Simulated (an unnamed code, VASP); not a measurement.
One calculation of Na3Sc, two programs

INCAR

```
PREC = Accurate ; ENCUT = 600
EDIFF = 1E-6 ; ISMEAR = 0
SIGMA = 0.1 ; LREAL = F
LASPH = T ; NELM = 100
ALGO = Fast ; ISIF = 3
LWAVE = F ; LCHARG = F
GGA = PE ; IBRION = 2
NSW = 100 ; EDIFFG = -0.01
```

Contents of KPOINTS:

```
regular mesh
0
Gamma
  10 10 10
```

POSCAR

```
Na3Sc
1.0
    4.9931752194      0.0000000000      0.0000000000
    0.0000000000      4.9931752194      0.0000000000
    0.0000000000      0.0000000000      4.9931752194
Na Sc
3 1
Direct
    0.0000000000      0.5000000000      0.5000000000
    0.5000000000      0.0000000000      0.5000000000
    0.5000000000      0.5000000000      0.0000000000
    0.0000000000      0.0000000000      0.0000000000
```

Input for the unnamed code:

```yaml
crystal:
  lattice:
    - [4.9931752194, 0.0, 0.0]
    - [0.0, 4.9931752194, 0.0]
    - [0.0, 0.0, 4.9931752194]
  atoms:
    - { symbol: Na, position: [0.0, 0.5, 0.5] }
    - { symbol: Na, position: [0.5, 0.0, 0.5] }
    - { symbol: Na, position: [0.5, 0.5, 0.0] }
    - { symbol: Sc, position: [0.0, 0.0, 0.0] }
basis:
  ecutwfc: 420
kpoints:
  mp_grid: { grid: [10, 10, 10] }
hamiltonian:
  xc: pbe
scf:
  occupations: { method: gaussian, width: 0.1 }
output:
  forces: true
  stress: true
  eigenvalues: true
  write_density: true
  write_potential: true
  elf: true
  volumetric_format: npy
relax:
  adjacent_minimum: "off"
  f_tol: 0.01
  max_steps: 80
  cell: { stress_tol: 0.05 }
```

Alike in both runs: task relaxation of cell and atoms; functional PBE; k mesh 10 × 10 × 10; occupations gaussian, width 0.1 eV; no spin polarisation.

```csv
,VASP,unnamed code
version,VASP 6.6.1,unnamed code
potentials or method,"VASP PAW PBE potentials, release 64 (Na_pv, Sc_sv)","scalar-relativistic, plane waves, PAW"
plane-wave cutoff (eV),600,420
valence electrons in the cell,32,38
```

```tsv
	VASP	unnamed code	unnamed code less VASP
gap on the k mesh at the Fermi level, each at its own relaxed structure (eV)	none	none	-
relaxed volume (Å³/atom)	31.74	31.81	+0.064
relaxed length of the cell vector where the two differ most in proportion (Å)	5.026	5.030	+0.0034
```

A gap of «none» marks a metal or a gap that the smearing closes. VASP's potentials hold 32 valence electrons a cell and the unnamed code's 38, so a difference there can come from the potentials and not from the codes.

How long it took:

- unnamed code: 17 s of wall time on 1 thread of an Intel Xeon 6975P-C (Granite Rapids), started by `dft run input.yaml --threads 1 --pin off --max-ram 2560MiB --backend cpu --events-out ev --progress --plain --runs-dir out`.

Each time is that of a single run on a shared host, so it is rough. The unnamed code's time covers its whole relaxation, of 4 steps. The unnamed code was a development build.
